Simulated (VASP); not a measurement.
# Cu (P6_3/mmc) in VASP: single point with PBE

Aim: the single point of Cu with PBE.

Program: VASP 6.6.1. These are calculated values, not measurements. Logs are shortened: lines on timing, memory, paths and dates and some standing lists are left out, and cuts for length are marked.

## 1. The cell of the first run

It takes space group P6_3/mmc (No. 194, hexagonal). Conventional cell: a = 2.565 Å, b = 2.565 Å, c = 4.201 Å, α = 90.00°, β = 90.00°, γ = 120.00°. Within 3.4 Å of Cu (site symmetry -6m2) lie 12 Cu at 2.56 to 2.57 Å.

This isn't the form of Cu at room conditions, which is fcc.

## 2. Single point, PBE

The input, POSCAR:

```
Cu
1.0
    2.5649749731      0.0000000000      0.0000000000
   -1.2824874866      2.2213334867      0.0000000000
    0.0000000000      0.0000000000      4.2012690622
Cu
2
Direct
    0.6666666667      0.3333333333      0.7500000000
    0.3333333333      0.6666666667      0.2500000000
```

The input, INCAR.step1:

```
PREC = Accurate ; ENCUT = 520
EDIFF = 1E-6 ; ISMEAR = 0
SIGMA = 0.1 ; LREAL = False
LASPH = True ; NELM = 80
ALGO = Fast ; ISIF = 2
LWAVE = False ; LCHARG = True
LMAXMIX = 4 ; GGA = PE
NBANDS = 18
```

The input, KPOINTS.step1:

```
regular mesh
0
Gamma
  24 24 14
```

The input, INCAR.step2:

```
PREC = Accurate ; ENCUT = 520
EDIFF = 1E-6 ; ISMEAR = -5
SIGMA = 0.1 ; LREAL = False
LASPH = True ; NELM = 80
ALGO = Fast ; ISIF = 2
LWAVE = False ; LCHARG = False
LMAXMIX = 4 ; GGA = PE
LORBIT = 11 ; NEDOS = 1001
ICHARG = 11
```

The input, KPOINTS.step2:

```
regular mesh
0
Gamma
  36 36 21
```

Potentials or basis: VASP PAW PBE potentials, release 64 (Cu).

Command:

```
$ cat potpaw_PBE.64/Cu/POTCAR > POTCAR
$ cp INCAR.step1 INCAR
$ cp KPOINTS.step1 KPOINTS
$ mpirun -np 1 vasp_std > vasp.out
$ cp INCAR.step2 INCAR
$ cp KPOINTS.step2 KPOINTS
$ mpirun -np 1 vasp_std > vasp.out
```

OUTCAR:

```text
PREC = Accurate
   ENCUT = 520
   EDIFF = 1E-6
   ISMEAR = -5
   LREAL = False
   LASPH = True
   NELM = 80
   ISIF = 2
   GGA = PE
   LORBIT = 11
   ICHARG = 11

 ion  position               nearest neighbor table
   1  0.667  0.333  0.750-   2 2.57   2 2.57   2 2.57   2 2.57   2 2.57   2 2.57
   2  0.333  0.667  0.250-   1 2.57   1 2.57   1 2.57   1 2.57   1 2.57   1 2.57

  LATTYP: Found a hexagonal cell.
 ALAT       =     2.5649749731
 C/A-ratio  =     1.6379376432

  Lattice vectors:

 A1 = (   2.5649749731,   0.0000000000,   0.0000000000)
 A2 = (  -1.2824874866,   2.2213334867,   0.0000000000)
 A3 = (   0.0000000000,   0.0000000000,   4.2012690622)

Analysis of symmetry for initial positions (statically):
=====================================================================
 Subroutine PRICEL returns:
 Original cell was already a primitive cell.

 Routine SETGRP: Setting up the symmetry group for a
 hexagonal supercell.

 Subroutine GETGRP returns: Found 24 space group operations
 (whereof 12 operations were pure point group operations)
 out of a pool of 24 trial point group operations.

The static configuration has the point symmetry D_3d.
 The point group associated with its full space group is D_6h.

Analysis of symmetry for dynamics (positions and initial velocities):
=====================================================================
 Subroutine PRICEL returns:
 Original cell was already a primitive cell.

 Routine SETGRP: Setting up the symmetry group for a
 hexagonal supercell.

 Subroutine GETGRP returns: Found 24 space group operations
 (whereof 12 operations were pure point group operations)
 out of a pool of 24 trial point group operations.

The dynamic configuration has the point symmetry D_3d.
 The point group associated with its full space group is D_6h.

 Subroutine INISYM returns: Found 24 space group operations
 (whereof 12 operations are pure point group operations),
 and found     1 'primitive' translations

----------------------------------------------------------------------------------------

                                     Primitive cell

  volume of cell :      23.9374

  direct lattice vectors                    reciprocal lattice vectors
     2.564974973  0.000000000  0.000000000     0.389867352  0.225090020  0.000000000
    -1.282487487  2.221333487  0.000000000     0.000000000  0.450180041  0.000000000
     0.000000000  0.000000000  4.201269062     0.000000000  0.000000000  0.238023318

  length of vectors
     2.564974973  2.564974973  4.201269062     0.450180041  0.450180041  0.238023318

  position of ions in fractional coordinates (direct lattice)
     0.666666667  0.333333333  0.750000000
     0.333333333  0.666666667  0.250000000

  ion indices of the primitive-cell ions
   primitive index   ion index
                 1           1
                 2           2

----------------------------------------------------------------------------------------

 KPOINTS: regular mesh

Automatic generation of k-mesh.
 Grid dimensions read from file:
 generate k-points for:   36   36   21

 Generating k-lattice:

  Cartesian coordinates                     Fractional coordinates (reciprocal lattice)
     0.010829649  0.006252501  0.000000000     0.027777778 -0.000000000  0.000000000
     0.000000000  0.012505001  0.000000000     0.000000000  0.027777778  0.000000000
     0.000000000  0.000000000  0.011334444     0.000000000  0.000000000  0.047619048

  Length of vectors
     0.012505001  0.012505001  0.011334444

  Shift w.r.t. Gamma in fractional coordinates (k-lattice)
     0.000000000  0.000000000  0.000000000

 TETIRR: Found  26874 inequivalent tetrahedra from   163296

 Subroutine IBZKPT returns following result:
 ===========================================

 Found   1397 irreducible k-points:

 Following reciprocal coordinates:
            Coordinates               Weight
  0.000000  0.000000  0.000000      1.000000
  0.027778  0.000000  0.000000      6.000000
  0.055556  0.000000  0.000000      6.000000
  0.083333  0.000000  0.000000      6.000000
  0.111111  0.000000  0.000000      6.000000
  0.138889  0.000000  0.000000      6.000000
[... 16 lines left out ...]
  0.111111  0.027778  0.000000     12.000000
  0.138889  0.027778  0.000000     12.000000
 [... further k-points ...]
   k-points           NKPTS =   1397   k-points in BZ     NKDIM =   1397   number of bands    NBANDS=     15
   number of dos      NEDOS =   1001   number of ions     NIONS =      2
   total plane-waves  NPLWV =  12800
   dimension x,y,z NGX =    20 NGY =   20 NGZ =   32
   dimension x,y,z NGXF=    40 NGYF=   40 NGZF=   64
   ions per type =               2
   NGX,Y,Z   is equivalent  to a cutoff of  12.96, 12.96, 12.66 a.u.
   NGXF,Y,Z  is equivalent  to a cutoff of  25.93, 25.93, 25.33 a.u.
 SYSTEM =  unknown system
   PREC   = accura    normal or accurate (medium, high low for compatibility)
   ISTART =      0    job   : 0-new  1-cont  2-samecut
   ICHARG =     11    charge: 1-file 2-atom 10-const
   ISPIN  =      1    spin polarized calculation?
   LNONCOLLINEAR =      F non collinear calculations
   LSORBIT =      F    spin-orbit coupling
   LASPH  =      T    aspherical Exc in radial PAW
   ENCUT  =  520.0 eV  38.22 Ry    6.18 a.u.   4.77  4.77  7.81*2*pi/ulx,y,z
   NELM   =     80;   NELMIN=  2; NELMDL=  0     # of ELM steps
   EDIFF  = 0.1E-05   stopping-criterion for ELM
   LREAL  =      F    real-space projection
   EDIFFG = 0.1E-04   stopping-criterion for IOM
   NSW    =      0    number of steps for IOM
   IBRION =     -1    ionic relax: 0-MD 1-quasi-New 2-CG
   NFREE  =      0    steps in history (QN), initial steepest desc. (CG)
   ISIF   =      2    stress and relaxation
   ISYM   =      2    0-nonsym 1-usesym 2-fastsym
   POTIM  = 0.5000    time-step for ionic-motion
   TEBEG  =    0.0;   TEEND  =   0.0 temperature during run
   PSTRESS=    0.0 pullay stress
   NELECT =      22.0000    total number of electrons
   NUPDOWN=      -1.0000    fix difference up-down
   EMIN   =  10.00;   EMAX   =-10.00  energy-range for DOS
   EFERMI =   0.00;   METHOD = LEGACY
   ISMEAR =    -5;   SIGMA  =   0.10  broadening in eV -4-tet -1-fermi 0-gaus
   EFERMI_NEDOS =   21; number of points for ismear=-14 and -15
   IALGO  =     68    algorithm
   IMIX   =      4    mixing-type and parameters
     AMIX     =   0.40;   BMIX     =  1.00
     AMIX_MAG =   1.60;   BMIX_MAG =  1.00
  volume/ion in A,a.u.               =      11.97        80.77
  Fermi-wavevector in a.u.,A,eV,Ry     =   1.591683  3.007845 34.469747  2.533455
  Thomas-Fermi vector in A             =   2.690185
   LORBIT       =     11    0 simple, 1 ext, 2 COOP (PROOUT), +10 PAW based schemes
   GGA     = PE    functional components
   LHFCALC =     F    Hartree Fock is set to
   AEXX    =    0.0000 exact exchange contribution
   IVDW    =     0    specifies the selected vdW correction
   LEPSILON=     F    determine dielectric tensor
   LRPA    =     F    only Hartree local field effects (RPA)
 non-spin polarized calculation
 RMM-DIIS sequential band-by-band and
 Fermi weights with tetrahedron method with Bloechl corrections
  energy-cutoff  :      520.00
  volume of cell :       23.94
 maximum number of plane-waves:       668
 NGX is ok and might be reduce to    20

 number of electron      22.0000008 magnetization

 Free energy of the ion-electron system (eV)
  ---------------------------------------------------
  ext. energy  EPLUGINS =         0.00000000
  ---------------------------------------------------
  free energy    TOTEN  =        -7.43940185 eV

  energy without entropy =       -7.43940185  energy(sigma->0) =       -7.43940185

 E-fermi :   7.4189     XC(G=0): -12.6481

 val. band max:        7.4321125787   @ k =   0.5000   0.0000   0.0000
 cond. band min:       7.4189540575   @ k =   0.3889   0.1111   0.3333
 fundamental gap:     -0.0131585212
 Fermi energy:         7.4188517683

 k-point     1 :       0.0000    0.0000    0.0000
  band No.  band energies     occupation
      1      -1.8288      2.00000
      2       2.4129      2.00000
      3       4.4241      2.00000
      4       4.4935      2.00000
      5       4.4935      2.00000
      6       4.6938      2.00000
      7       4.6938      2.00000
      8       4.9815      2.00000
      9       4.9815      2.00000
     10       5.7035      2.00000
     11       5.7035      2.00000
     12       6.4327      2.00000
     13      11.0702      0.00000
     14      28.8490      0.00000
     15      29.0274      0.00000

 k-point     2 :       0.0278    0.0000    0.0000
  band No.  band energies     occupation
      1      -1.8039      2.00000
      2       2.4275      2.00000
      3       4.4047      2.00000
      4       4.5024      2.00000
      5       4.5107      2.00000
      6       4.6890      2.00000
      7       4.7018      2.00000
      8       4.9730      2.00000
      9       4.9760      2.00000
     10       5.5843      2.00000
     11       5.7056      2.00000
     12       6.5797      2.00000
     13      11.0767      0.00000
     14      28.1301      0.00000
     15      28.6690      0.00000
[... 365 lines left out ...]
      3       4.2231      2.00000
      4       4.5836      2.00000
      5       4.6025      2.00000
      6       4.6745      2.00000
      7       4.6845      2.00000
      8       4.8589      2.00000
      9       4.8629      2.00000
     10       5.0086      2.00000
     11       5.7398      2.00000
     12       7.9347     -0.00193
     13      11.2199      0.00000
     14      23.4680      0.00000
     15      25.5272      0.00000

 k-point    24 :       0.1389    0.0278    0.0000
  band No.  band energies     occupation
      1      -1.0718      2.00000
      2       2.8128      2.00000
      3       4.1615      2.00000
      4       4.4005      2.00000
      5       4.5480      2.00000
      6       4.7403      2.00000
      7       4.7616      2.00000
      8       4.8195      2.00000
      9       4.9330      2.00000
     10       4.9580      2.00000
     11       5.7526      2.00000
     12       8.3870      0.00000
     13      11.2996      0.00000
     14      22.1354      0.00000
     15      24.8726      0.00000

 [... further k-points ...]

------------------------ aborting loop because EDIFF is reached ----------------------------------------

  FORCE on cell =-STRESS in cart. coord.  units (eV):
  Direction    XX          YY          ZZ          XY          YZ          ZX
  --------------------------------------------------------------------------------------
  -------------------------------------------------------------------------------------
  Total       -0.1194213     -0.1194213     -0.1022375      0.0000000      0.0000000      0.0000000
  in kB       -7.9930957     -7.9930957     -6.8429516      0.0000000      0.0000000      0.0000000
  external PRESSURE =      -7.6097143 kB  Pullay stress =       0.0000000 kB

 VOLUME and BASIS-vectors are now :
 -----------------------------------------------------------------------------
  energy-cutoff  :      520.00
  volume of cell :       23.94
      direct lattice vectors                 reciprocal lattice vectors
     2.564974973  0.000000000  0.000000000     0.389867352  0.225090020  0.000000000
    -1.282487487  2.221333487  0.000000000     0.000000000  0.450180041  0.000000000
     0.000000000  0.000000000  4.201269062     0.000000000  0.000000000  0.238023318

 POSITION                                       TOTAL-FORCE (eV/Angst)
 -----------------------------------------------------------------------------------
      1.28249      0.74044      3.15095        -0.000000      0.000000      0.000000
     -0.00000      1.48089      1.05032         0.000000     -0.000000      0.000000
 -----------------------------------------------------------------------------------
    total drift:                               -0.000000      0.000000     -0.000000

  FREE ENERGIE OF THE ION-ELECTRON SYSTEM (eV)
  ---------------------------------------------------
  free  energy   TOTEN  =        -7.4394018508 eV

  energy  without entropy=       -7.4394018508  energy(sigma->0) =       -7.43940185

 total charge

# of ion       s       p       d       tot
------------------------------------------
    1        0.443   0.372   9.172   9.988
    2        0.443   0.372   9.172   9.988
--------------------------------------------------
tot          0.886   0.745  18.345  19.976
```

Wall time 11 min (1 thread of Oxide Virtual Turin-like, shared host); peak memory 0.54 GiB.

What came out:

```
Valence electrons inside the program's atomic spheres : Cu 9.99
```
